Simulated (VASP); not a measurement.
Set up this calculation in VASP 6.6.1, as the native input.

```yaml
Task: single point
Functional: LDA
Potentials_or_basis: VASP PAW LDA potentials, release 64 (B, N)
Cutoff: 600 eV
k_mesh: 12 × 12 × 6
Occupations: gaussian, width 0.01 eV
Spin: no spin polarisation
Dipole_correction: no
Further_INCAR_settings: ALGO = Normal; EDIFF = 1e-06; NBANDS = 16
```

The structure of BN lies in POSCAR:

```
BN
1.0
    2.5226838119      0.0000000000      0.0000000000
   -1.2613419059      2.1847082668      0.0000000000
    0.0000000000      0.0000000000      4.1743408214
B N
2 2
Direct
    0.3333333333      0.6666666667     -0.0378811334
    0.6666666667      0.3333333333      0.4621188666
    0.3333333333      0.6666666667      0.4118811334
    0.6666666667      0.3333333333      0.9118811334
```

This cell differs from its parent crystal: atoms moved along the polar distortion.

The input as run:

INCAR

```
ALGO = Normal ; EDIFF = 1E-6
ENCUT = 600 ; GGA_COMPAT = F
ISIF = 2 ; ISMEAR = 0
LASPH = T ; LCHARG = T
LELF = T ; LREAL = F
LVHAR = T ; LWAVE = F
NBANDS = 16 ; NELM = 120
PREC = Accurate ; SIGMA = 0.01
```

KPOINTS

```
k-points
0
Gamma
  12 12 6
```

Potentials or basis: VASP PAW LDA potentials, release 64 (B, N).

The run is started by

```console
$ cat potpaw_LDA.64/B/POTCAR potpaw_LDA.64/N/POTCAR > POTCAR
$ mpirun -np 1 vasp_std > vasp.out
```

Results of the run:

```
Pressure               : 21.0 GPa
Largest force          : 2.545 eV/Å
Band gap on the k mesh : 3.71 eV (least direct gap 6.25 eV)
```

Caveat: the cell differs from its parent crystal (atoms moved along the polar distortion); the stress differs along the axes, from 9 to 44 GPa; forces of over 1 eV/Å act on the atoms, so gaps and moduli don't describe the material at rest.

Wall time 45 s on 1 thread of Intel Xeon 8259CL, on a shared host, peak memory 0.14 GiB.
